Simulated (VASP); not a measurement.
# Ir (P6_3/mmc) in VASP: settings compared, part 2 of 2

VASP 6.6.1. The steps go on from the part before.

### 3 Single point, BLYP+D3(BJ)

This run uses another cell than the first one, of 14.46 Å³/atom.

Contents of INCAR:

```
AGGAC = 1.0 ; AGGAX = 1.0
ALDAC = 0.0 ; ALDAX = 1.0
ALGO = Normal ; EDIFF = 1E-6
ENCUT = 560 ; GGA = B5
GGA_COMPAT = False ; ISIF = 2
ISMEAR = 0 ; IVDW = 12
LASPH = True ; LCHARG = False
LREAL = False ; LWAVE = False
NBANDS = 24 ; NELM = 120
PREC = Accurate ; SIGMA = 0.15
VDW_A1 = 0.4298 ; VDW_A2 = 4.2359
VDW_S6 = 1.0 ; VDW_S8 = 2.6996
```

Contents of KPOINTS:

```
k-points
0
Gamma
  10 10 5
```

Contents of POSCAR:

```
Ir
1.0
    2.7279369072      0.0000000029      0.0000000000
   -1.3639684561      2.3624626601      0.0000000000
    0.0000000000      0.0000000000      4.4860467450
Ir
2
Direct
    0.6666666667      0.3333333333      0.7500000000
    0.3333333333      0.6666666667      0.2500000000
```

Potentials or basis: VASP PAW PBE potentials, release 64 (Ir_sv_GW).

Launch:

```
cat potpaw_PBE.64/Ir_sv_GW/POTCAR > POTCAR
mpirun -np 1 vasp_std > vasp.out
```

OUTCAR:

```text
EDIFF = 1E-6
   ENCUT = 560
   GGA = B5
   ISIF = 2
   ISMEAR = 0
   IVDW = 12
   LASPH = True
   LREAL = False
   NELM = 120
   PREC = Accurate
 IVDW          = 12

 ion  position               nearest neighbor table
   1  0.667  0.333  0.750-   2 2.74   2 2.74   2 2.74   2 2.74   2 2.74   2 2.74
   2  0.333  0.667  0.250-   1 2.74   1 2.74   1 2.74   1 2.74   1 2.74   1 2.74

  LATTYP: Found a hexagonal cell.
 ALAT       =     2.7279369072
 C/A-ratio  =     1.6444833211

  Lattice vectors:

 A1 = (   2.7279369072,   0.0000000029,   0.0000000000)
 A2 = (  -1.3639684561,   2.3624626601,   0.0000000000)
 A3 = (   0.0000000000,   0.0000000000,   4.4860467450)

Analysis of symmetry for initial positions (statically):
=====================================================================
 Subroutine PRICEL returns:
 Original cell was already a primitive cell.

 Routine SETGRP: Setting up the symmetry group for a
 hexagonal supercell.

 Subroutine GETGRP returns: Found 24 space group operations
 (whereof 12 operations were pure point group operations)
 out of a pool of 24 trial point group operations.

The static configuration has the point symmetry D_3d.
 The point group associated with its full space group is D_6h.

Analysis of symmetry for dynamics (positions and initial velocities):
=====================================================================
 Subroutine PRICEL returns:
 Original cell was already a primitive cell.

 Routine SETGRP: Setting up the symmetry group for a
 hexagonal supercell.

 Subroutine GETGRP returns: Found 24 space group operations
 (whereof 12 operations were pure point group operations)
 out of a pool of 24 trial point group operations.

The dynamic configuration has the point symmetry D_3d.
 The point group associated with its full space group is D_6h.

 Subroutine INISYM returns: Found 24 space group operations
 (whereof 12 operations are pure point group operations),
 and found     1 'primitive' translations

----------------------------------------------------------------------------------------

                                     Primitive cell

  volume of cell :      28.9110

  direct lattice vectors                    reciprocal lattice vectors
     2.727936907  0.000000003  0.000000000     0.366577393  0.211643557  0.000000000
    -1.363968456  2.362462660  0.000000000    -0.000000000  0.423287113  0.000000000
     0.000000000  0.000000000  4.486046745     0.000000000  0.000000000  0.222913415

  length of vectors
     2.727936907  2.727936907  4.486046745     0.423287113  0.423287113  0.222913415

  position of ions in fractional coordinates (direct lattice)
     0.666666667  0.333333333  0.750000000
     0.333333333  0.666666667  0.250000000

  ion indices of the primitive-cell ions
   primitive index   ion index
                 1           1
                 2           2

----------------------------------------------------------------------------------------

 KPOINTS: k-points

Automatic generation of k-mesh.
 Grid dimensions read from file:
 generate k-points for:   10   10    5

 Generating k-lattice:

  Cartesian coordinates                     Fractional coordinates (reciprocal lattice)
     0.036657739  0.021164356  0.000000000     0.100000000 -0.000000000  0.000000000
    -0.000000000  0.042328711  0.000000000    -0.000000000  0.100000000  0.000000000
     0.000000000  0.000000000  0.044582683     0.000000000  0.000000000  0.200000000

  Length of vectors
     0.042328711  0.042328711  0.044582683

  Shift w.r.t. Gamma in fractional coordinates (k-lattice)
     0.000000000  0.000000000  0.000000000

 Subroutine IBZKPT returns following result:
 ===========================================

 Found     42 irreducible k-points:

 Following reciprocal coordinates:
            Coordinates               Weight
  0.000000  0.000000  0.000000      1.000000
  0.100000 -0.000000  0.000000      6.000000
  0.200000 -0.000000  0.000000      6.000000
  0.300000 -0.000000  0.000000      6.000000
  0.400000 -0.000000  0.000000      6.000000
  0.500000  0.000000  0.000000      3.000000
[... 16 lines left out ...]
  0.300000  0.100000  0.200000     24.000000
  0.400000  0.100000  0.200000     24.000000
 [... further k-points ...]
   k-points           NKPTS =     42   k-points in BZ     NKDIM =     42   number of bands    NBANDS=     24
   number of dos      NEDOS =    301   number of ions     NIONS =      2
   total plane-waves  NPLWV =  20736
   dimension x,y,z NGX =    24 NGY =   24 NGZ =   36
   dimension x,y,z NGXF=    48 NGYF=   48 NGZF=   72
   ions per type =               2
   NGX,Y,Z   is equivalent  to a cutoff of  14.63, 14.63, 13.34 a.u.
   NGXF,Y,Z  is equivalent  to a cutoff of  29.25, 29.25, 26.68 a.u.
 SYSTEM =  unknown system
   PREC   = accura    normal or accurate (medium, high low for compatibility)
   ISTART =      0    job   : 0-new  1-cont  2-samecut
   ICHARG =      2    charge: 1-file 2-atom 10-const
   ISPIN  =      1    spin polarized calculation?
   LNONCOLLINEAR =      F non collinear calculations
   LSORBIT =      F    spin-orbit coupling
   LASPH  =      T    aspherical Exc in radial PAW
   ENCUT  =  560.0 eV  41.16 Ry    6.42 a.u.   5.26  5.26  8.66*2*pi/ulx,y,z
   NELM   =    120;   NELMIN=  2; NELMDL= -5     # of ELM steps
   EDIFF  = 0.1E-05   stopping-criterion for ELM
   LREAL  =      F    real-space projection
   EDIFFG = 0.1E-04   stopping-criterion for IOM
   NSW    =      0    number of steps for IOM
   IBRION =     -1    ionic relax: 0-MD 1-quasi-New 2-CG
   NFREE  =      0    steps in history (QN), initial steepest desc. (CG)
   ISIF   =      2    stress and relaxation
   ISYM   =      2    0-nonsym 1-usesym 2-fastsym
   POTIM  = 0.5000    time-step for ionic-motion
   TEBEG  =    0.0;   TEEND  =   0.0 temperature during run
   PSTRESS=    0.0 pullay stress
   NELECT =      34.0000    total number of electrons
   NUPDOWN=      -1.0000    fix difference up-down
   EMIN   =  10.00;   EMAX   =-10.00  energy-range for DOS
   EFERMI =   0.00;   METHOD = LEGACY
   ISMEAR =     0;   SIGMA  =   0.15  broadening in eV -4-tet -1-fermi 0-gaus
   EFERMI_NEDOS =   21; number of points for ismear=-14 and -15
   IALGO  =     38    algorithm
   IMIX   =      4    mixing-type and parameters
     AMIX     =   0.40;   BMIX     =  1.00
     AMIX_MAG =   1.60;   BMIX_MAG =  1.00
  volume/ion in A,a.u.               =      14.46        97.55
  Fermi-wavevector in a.u.,A,eV,Ry     =   1.728012  3.265469 40.627348  2.986026
  Thomas-Fermi vector in A             =   2.803027
   LORBIT       =      0    0 simple, 1 ext, 2 COOP (PROOUT), +10 PAW based schemes
   GGA     = B5    functional components
   LHFCALC =     F    Hartree Fock is set to
   AEXX    =    0.0000 exact exchange contribution
   IVDW    =    12    specifies the selected vdW correction
   LEPSILON=     F    determine dielectric tensor
   LRPA    =     F    only Hartree local field effects (RPA)
 non-spin polarized calculation
 Gauss-broadening in eV      SIGMA  =   0.15
  energy-cutoff  :      560.00
  volume of cell :       28.91
 maximum number of plane-waves:       884
 NGX is ok and might be reduce to    24
   NGX = 11   NGY = 11   NGZ = 17

 number of electron      34.0000000 magnetization

 Free energy of the ion-electron system (eV)
  ---------------------------------------------------
  ext. energy  EPLUGINS =         0.00000000
  ---------------------------------------------------
  free energy    TOTEN  =       -15.88883392 eV

  energy without entropy =      -15.85904597  energy(sigma->0) =      -15.87393995

 E-fermi :  13.1526     XC(G=0): -13.7079

 val. band max:       13.1437289889   @ k =   0.2000   0.2000   0.4000
 cond. band min:      13.1786116414   @ k =   0.3000  -0.0000   0.4000
 fundamental gap:      0.0348826526
 Fermi energy:        13.1526324461

 k-point     1 :       0.0000    0.0000    0.0000
  band No.  band energies     occupation
      1     -79.2908      2.00000
      2     -79.2314      2.00000
      3     -36.7460      2.00000
      4     -36.1293      2.00000
      5     -36.1293      2.00000
      6     -36.0278      2.00000
[... 16 lines left out ...]
     23      28.9684      0.00000
     24      30.1198      0.00000
[... 598 lines left out ...]
      2     -79.2112      2.00000
      3     -36.7086      2.00000
      4     -36.6173      2.00000
      5     -36.3794      2.00000
      6     -36.3010      2.00000
[... 16 lines left out ...]
     23      24.6136      0.00000
     24      27.1089      0.00000

 [... further k-points ...]

------------------------ aborting loop because EDIFF is reached ----------------------------------------

 Edisp (eV)   -3.37411

 E8    (eV) :    -2.5556

  FORCE on cell =-STRESS in cart. coord.  units (eV):
  Direction    XX          YY          ZZ          XY          YZ          ZX
  --------------------------------------------------------------------------------------
  -------------------------------------------------------------------------------------
  Total      -0.01919    -0.01919    -0.02712    -0.00000     0.00000     0.00000
  in kB      -1.06343    -1.06343    -1.50266    -0.00000     0.00000     0.00000
  external pressure =       -1.21 kB  Pullay stress =        0.00 kB

 VOLUME and BASIS-vectors are now :
 -----------------------------------------------------------------------------
  energy-cutoff  :      560.00
  volume of cell :       28.91
      direct lattice vectors                 reciprocal lattice vectors
     2.727936907  0.000000003  0.000000000     0.366577393  0.211643557  0.000000000
    -1.363968456  2.362462660  0.000000000    -0.000000000  0.423287113  0.000000000
     0.000000000  0.000000000  4.486046745     0.000000000  0.000000000  0.222913415

 POSITION                                       TOTAL-FORCE (eV/Angst)
 -----------------------------------------------------------------------------------
      1.36397      0.78749      3.36454         0.000000     -0.000000      0.000000
     -0.00000      1.57498      1.12151        -0.000000      0.000000      0.000000
 -----------------------------------------------------------------------------------
    total drift:                                0.000000     -0.000000      0.000000

  FREE ENERGIE OF THE ION-ELECTRON SYSTEM (eV)
  ---------------------------------------------------
  free  energy   TOTEN  =       -19.2629395088 eV

  energy  without entropy=      -19.2331515633  energy(sigma->0) =      -19.24804554
```

Wall time 48 s (1 thread of AMD EPYC 7R43 (Zen 3), shared host); peak memory 0.14 GiB.

What came out:

| Quantity | Value |
| --- | --- |
| Free energy | -19.2629 eV |
| Pressure | -0.1 GPa |
| Band gap on the k mesh | zero (bands 17 and 18 overlap by 3.08 eV) |
| Dispersion energy per atom | -1.687 eV |

Caveat: the dispersion term is far too large for a dense solid, which distorts pressure and volume; the PAW data sets were made with another functional, which shifts forces and pressure a little; spin-orbit coupling is left out, which moves the levels of the heavy elements.

### 4 Single point, LDA

This run uses another cell than the first one, of 13.91 Å³/atom.

Contents of INCAR:

```
SYSTEM = Ir
ALGO = Normal
EDIFF = 1E-6
ENCUT = 560
GGA_COMPAT = .False.
ISIF = 2
ISMEAR = 0
LASPH = .True.
LCHARG = .False.
LREAL = .False.
LWAVE = .False.
NBANDS = 24
NELM = 120
PREC = Accurate
SIGMA = 0.15
```

Contents of KPOINTS:

```
k-points
0
Gamma
  10 10 5
  0 0 0
```

Contents of POSCAR:

```
Ir
1.0
    2.6934520723      0.0000000028      0.0000000000
   -1.3467260386      2.3325979171      0.0000000000
    0.0000000000      0.0000000000      4.4277432935
Ir
2
Direct
    0.6666666667      0.3333333333      0.7500000000
    0.3333333333      0.6666666667      0.2500000000
```

Potentials or basis: VASP PAW LDA potentials, release 64 (Ir_sv_GW).

Launch:

```
cat potpaw_LDA.64/Ir_sv_GW/POTCAR > POTCAR
mpirun -np 1 vasp_std > vasp.out
```

Wall time 19 s (1 thread of Intel Xeon Platinum 8488C (Sapphire Rapids), shared host); peak memory 0.16 GiB.

The run converged. Its results:

| Property | Result |
| --- | --- |
| Free energy | -21.6522 eV |
| Pressure | -0.3 GPa |
| Band gap on the k mesh | zero (bands 17 and 18 overlap by 3.31 eV) |

Levels at points of the mesh, in eV from the Fermi level:
| k point | band 14 | band 15 | band 16 | band 17 | band 18 | band 19 | band 20 | band 21 |
| --- | --- | --- | --- | --- | --- | --- | --- | --- |
| (0.00, 0.00, 0.00) | -3.32 | -3.32 | -2.31 | -2.31 | -0.92 | 0.33 | 0.33 | 7.09 |
| (0.50, 0.00, 0.00) | -3.43 | -3.14 | 0.85 | 1.00 | 1.25 | 3.11 | 4.61 | 8.29 |

Caveat: spin-orbit coupling is left out, which moves the levels of the heavy elements.

### 5 Relaxation of cell and atoms, LDA

This run uses another cell than the first one, of 14.63 Å³/atom.

Contents of INCAR:

```
SYSTEM = Ir
ALGO = Normal ; EDIFF = 1E-7
EDIFFG = -0.01 ; ENCUT = 560
GGA = CA ; GGA_COMPAT = .FALSE.
IBRION = 2 ; ISIF = 3
ISMEAR = 0 ; LASPH = .TRUE.
LCHARG = .FALSE. ; LREAL = .FALSE.
LWAVE = .FALSE. ; NELM = 120
NELMIN = 4 ; NSW = 80
PREC = Accurate ; SIGMA = 0.15
```

Contents of KPOINTS:

```
k-points
0
G
  10 10 5
  0 0 0
```

Contents of POSCAR:

```
Ir
1.0
    2.7513778900      0.0000000000      0.0000000000
   -1.3756889500      2.3827631500      0.0000000000
    0.0000000000      0.0000000000      4.4622900000
Ir
2
Direct
    0.6666666720      0.3333333319      0.7500000000
    0.3333333337      0.6666666723      0.2500000000
```

Launch:

```
cat potpaw_LDA.64/Ir_sv_GW/POTCAR > POTCAR
mpirun -np 1 vasp_std > vasp.out
```

Run time: 81 s. Hardware: 1 thread of AMD EPYC 9R45 (Zen 5), shared host; peak memory 0.13 GiB.

The run converged. Its results:

| Item | Value |
| --- | --- |
| Free energy | -21.6662 eV |
| Relaxed volume | 13.91 Å³/atom |
| Relaxed cell | a = 2.694 Å, b = 2.694 Å, c = 4.427 Å, α = 90.00°, β = 90.00°, γ = 120.00° |
| Space group after relaxing (to 0.1 Å) | P6_3/mmc (No. 194) |
| Pressure after relaxing | 0.1 GPa |
| Band gap on the k mesh | zero (bands 17 and 18 overlap by 3.30 eV) |

Final structure:
```
CELL_PARAMETERS angstrom
2.69369 0.00000 0.00000
-1.34684 2.33280 0.00000
0.00000 0.00000 4.42669
ATOMIC_POSITIONS crystal
Ir 0.66667 0.33333 0.75000
Ir 0.33333 0.66667 0.25000
```

Levels at points of the mesh, in eV from the Fermi level:
```csv
k point,band 14,band 15,band 16,band 17,band 18,band 19,band 20,band 21
"(0.00, 0.00, 0.00)",-3.32,-3.32,-2.31,-2.31,-0.92,0.32,0.32,7.09
"(0.50, 0.00, 0.00)",-3.44,-3.14,0.85,1.00,1.25,3.11,4.61,8.29
```

Caveat: spin-orbit coupling is left out, which moves the levels of the heavy elements.

### 6 The runs side by side

| task | level | potentials or basis | cell | gap on the mesh (eV) | pressure (GPa) |
| --- | --- | --- | --- | --- | --- |
| single point | PBEsol | VASP PAW PBE potentials, release 64 (Ir_sv_GW) | a = 2.707, b = 2.707, c = 4.449 Å, angles 90.0, 90.0, 120.0°, 2 atoms | none | -1.9 |
| single point | BLYP+D3(BJ) | VASP PAW PBE potentials, release 64 (Ir_sv_GW) | a = 2.728, b = 2.728, c = 4.486 Å, angles 90.0, 90.0, 120.0°, 2 atoms | none | -0.1 |
| single point | LDA | VASP PAW LDA potentials, release 64 (Ir_sv_GW) | a = 2.693, b = 2.693, c = 4.428 Å, angles 90.0, 90.0, 120.0°, 2 atoms | none | -0.3 |
| relaxation of cell and atoms | LDA | VASP PAW LDA potentials, release 64 (Ir_sv_GW) | relaxed from a = 2.751, b = 2.751, c = 4.462 Å, angles 90.0, 90.0, 120.0°, 2 atoms | none | 0.1 |

Alike in all rows: no spin polarisation; k mesh 10 × 10 × 5; cutoff (eV) 560; smearing gaussian 0.15 eV.

Caveats: spin-orbit coupling is left out, which moves the levels of the heavy elements; the PAW data sets were made with another functional, which shifts forces and pressure a little (at least some runs); the dispersion term is far too large for a dense solid, which distorts pressure and volume (at least some runs).

Absolute energies hang on the potentials; compare differences alone.

The gap in the log of VASP goes by the Fermi energy; the results here count the filled bands.